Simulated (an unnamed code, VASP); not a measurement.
## Co: VASP beside the unnamed code

Contents of INCAR:

```
SYSTEM = Co
ALGO = Normal
EDIFF = 1E-6
ENCUT = 600
GGA_COMPAT = .FALSE.
ISIF = 2
ISMEAR = -1
ISPIN = 2
LASPH = .TRUE.
LCHARG = .FALSE.
LMAXMIX = 4
LORBIT = 11
LREAL = .FALSE.
LWAVE = .FALSE.
MAGMOM = 1.558 1.558
NBANDS = 28
NELM = 200
PREC = Accurate
SIGMA = 0.05
```

Contents of KPOINTS:

```
k-points
0
G
  5 5 3
  0 0 0
```

File POSCAR:

```
Co
1.0
    2.4273810165      0.0000000000      0.0000000000
   -1.2136905082      2.1021736250      0.0000000000
    0.0000000000      0.0000000000      3.9230481332
Co
2
Direct
    0.3333333333      0.6666666667      0.2500000000
    0.6666666667      0.3333333333      0.7500000000
```

Input for the unnamed code:

```yaml
crystal:
  lattice:
    - [2.4273810165, 0.0, 0.0]
    - [-1.2136905082, 2.102173625, 0.0]
    - [0.0, 0.0, 3.9230481332]
  atoms:
    - { symbol: Co, position: [0.3333333333, 0.6666666667, 0.25], spin: 1.558 }
    - { symbol: Co, position: [0.6666666667, 0.3333333333, 0.75], spin: 1.558 }
hamiltonian:
  xc: lda
  pseudopotentials:
    kind: paw
    paw:
      Co: "pseudopotentials/Co.paw"
basis:
  ecutwfc: 420
  fft_grid_basis: typed
kpoints:
  mp_grid: { grid: [5, 5, 3], shift: [0, 0, 0] }
magnetization:
  spin_polarized: true
scf:
  occupations: { method: fermi_dirac, width: 0.05 }
  lower_state_search: "off"
output:
  stress: true
  write_density: true
  write_potential: true
  elf: true
  volumetric_format: npy
```

Alike in both runs: task single point; functional LDA; k mesh 5 × 5 × 3; occupations fermi-dirac, width 0.05 eV; collinear spin.

|  | VASP | unnamed code |
| --- | --- | --- |
| version | VASP 6.6.1 | unnamed code |
| potentials or method | VASP PAW LDA potentials, release 64 (Co_sv), cutoff 600 eV | plane waves (420 eV) with PAW, scalar-relativistic |
| valence electrons in the cell | 34 | 34 |

VASP gave:

- pressure (GPa): -3.1
- traceless stress, the component that is largest in VASP (GPa): -0.89
- net moment per atom (μB): 1.55
- size of the moment on the site where the two differ most (μB): 1.55

Question: Estimate the unnamed code's values.

Answer: Pressure (GPa): 1.1; traceless stress, the component that is largest in VASP (GPa): -1.24; net moment per atom (μB): 1.58; size of the moment on the site where the two differ most (μB): 1.60.

LDA's correlation is that of Perdew and Zunger in VASP and of Perdew and Wang (1992) in the unnamed code. Site moments also hang on the region over which each program counts them. One of these differences is far larger than is usual between the two programs; its cause wasn't traced.

The k mesh is coarse, so the values compare programs but aren't converged.

Cost of the runs:

|  | VASP | unnamed code |
| --- | --- | --- |
| wall time | not given | 0.73 s |
| run on | 1 core | 2 threads |
| processor | Intel Xeon 6975P-C (Granite Rapids) | Arm Neoverse V1 |
| launch command | `mpirun -np 1 vasp_std > vasp.out` | `dft run input.yaml --threads 2 --pin off --max-ram 5120MiB --backend cpu --events-out ev --progress --plain --runs-dir out` |

Each run was timed once on a shared host, so it is rough. A time includes anything else that the run computed. The unnamed code was a development build. These times show the scale of the cost.
